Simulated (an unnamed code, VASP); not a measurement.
## One calculation of TiSi2, two programs

```
Ti Si
1.0
     1.75847   -6.67380    0.00000
     1.75847    6.67380    0.00000
     0.00000    0.00000    3.55551
Ti Si
2 4
Direct
  0.89752 0.10248 0.75000
  0.10248 0.89752 0.25000
  0.56000 0.44000 0.75000
  0.44000 0.56000 0.25000
  0.24972 0.75028 0.75000
  0.75028 0.24972 0.25000
```

Alike in both runs: functional PBEsol; k mesh 10 × 10 × 10; occupations gaussian, width 0.1 eV; no spin polarisation.

The unnamed code relaxed the structure, and its values are those at the end. VASP's run is a single point on that final structure, the one shown.

|  | VASP | unnamed code |
| --- | --- | --- |
| version | VASP 6.6.1 | unnamed code |
| potentials or method | VASP PAW PBE potentials, release 64 (Ti_sv, Si) | scalar-relativistic, plane waves, PAW |
| plane-wave cutoff (eV) | 520 | 420 |
| valence electrons in the cell | 40 | 40 |

|  | VASP | unnamed code | unnamed code less VASP |
| --- | --- | --- | --- |
| gap on the k mesh at the Fermi level (eV) | none | none | - |
| pressure (GPa) | 0.1 | 0.0 | -0.09 |

VASP's potentials were made for PBE, not for PBEsol, and the unnamed code warns of the same on its side. A gap of «none» marks a metal or a gap that the smearing closes. With one functional, cell and mesh, what is left measures potentials, basis and numerics.

Cost of the runs:

|  | unnamed code | VASP |
| --- | --- | --- |
| wall time | 21 s | not given |
| run on | 4 threads | 1 core |
| processor | Intel Xeon 6975P-C (Granite Rapids) | Intel Xeon Platinum 8488C (Sapphire Rapids) |
| launch command | `dft run input.yaml --threads 4 --pin off --max-ram 10240MiB --backend cpu --events-out ev --progress --plain --runs-dir out` | `mpirun -np 1 vasp_std > vasp.out` |

Each run was timed once on a host shared with other jobs, which can slow it. The unnamed code's time covers its whole relaxation, of 7 steps. The unnamed code was a development build.
